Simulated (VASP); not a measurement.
A run of VASP 6.6.1 is set up as follows.

INCAR

```
SYSTEM = Fe
ALGO     = Normal         ! electronic algorithm
EDIFF    = 1E-6           ! SCF threshold, eV
ENCUT    = 600            ! plane-wave cutoff, eV
GGA      = PE             ! functional
GGA_COMPAT= .False.      
ISIF     = 2              ! what is computed and relaxed
ISMEAR   = 0              ! smearing method
ISPIN    = 2              ! spin polarisation
LASPH    = .True.         ! aspherical terms in the spheres
LCHARG   = .False.        ! write CHGCAR
LMAXMIX  = 4              ! l up to which the mixer works
LORBIT   = 11             ! projections on sites
LREAL    = .False.        ! projectors in reciprocal space
LWAVE    = .False.        ! write WAVECAR
MAGMOM   = 1.5            ! initial moments
NBANDS   = 14             ! bands
NELM     = 200            ! most SCF steps
NUPDOWN  = 1.5            ! fixed moment
PREC     = Accurate       ! precision mode
SIGMA    = 0.05           ! smearing width, eV
```

The input KPOINTS:

```
k-points
0
Gamma
  13 13 13
  0 0 0
```

POSCAR

```
Fe
1.0
   -1.4333000000      1.4333000000      1.4333000000
    1.4333000000     -1.4333000000      1.4333000000
    1.4333000000      1.4333000000     -1.4333000000
Fe
1
Direct
    0.0000000000      0.0000000000      0.0000000000
```

Potentials or basis: VASP PAW PBE potentials, release 64 (Fe).

Launch:

```console
$ cat potpaw_PBE.64/Fe/POTCAR > POTCAR
$ mpirun -np 1 vasp_std > vasp.out
```

Q: Predict the pressure.

A: -16.4 GPa.

Caveat: the cell stands under tension; the total moment is fixed, so each spin has its own Fermi level and the state may be an excited one.

Run time: the PBE single point behind this took 22 s of wall time on one MPI rank of Intel Xeon 8481C. The host was shared with other jobs, which can slow a run.
